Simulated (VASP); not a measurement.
Here is a VASP 6.6.1 calculation.

The input INCAR:

```
SYSTEM = Ga2Si
ALGO = Fast ; EDIFF = 1E-7
EDIFFG = -0.01 ; ENCUT = 600
GGA = PE ; IBRION = 2
ISIF = 3 ; ISMEAR = 0
LASPH = .TRUE. ; LCHARG = .FALSE.
LREAL = .FALSE. ; LWAVE = .FALSE.
NELM = 60 ; NSW = 100
PREC = Accurate ; SIGMA = 0.1
```

The input KPOINTS:

```
k-points
0
G
  12 12 18
  0 0 0
```

Contents of POSCAR:

```
Ga2Si
1.0
    4.8142090390      0.0000000000      0.0000000000
   -2.4071045195      4.1692273269      0.0000000000
    0.0000000000      0.0000000000      2.6601350183
Ga Si
2 1
Direct
    0.3333333333      0.6666666667      0.5000000000
    0.6666666667      0.3333333333      0.5000000000
    0.0000000000      0.0000000000      0.0000000000
```

Potentials or basis: VASP PAW PBE potentials, release 64 (Ga_d, Si).

Launch:

```sh
$ cat potpaw_PBE.64/Ga_d/POTCAR potpaw_PBE.64/Si/POTCAR > POTCAR
$ mpirun -np 1 vasp_std > vasp.out
```

(1) Predict the relaxed volume.

(2) Predict the relaxed cell.

(3) Estimate the space group after relaxing (to 0.1 Å).

Results:

(1) 17.86 Å³/atom.

(2) a = 4.801 Å, b = 4.801 Å, c = 2.684 Å, α = 90.00°, β = 90.00°, γ = 120.00°.

(3) P6/mmm (No. 191).

Time and hardware: the PBE cell relaxation behind this (3 atoms in its input) took 14 min of wall time on one MPI rank of Intel Xeon Platinum 8488C (Sapphire Rapids). The host was shared with other jobs.
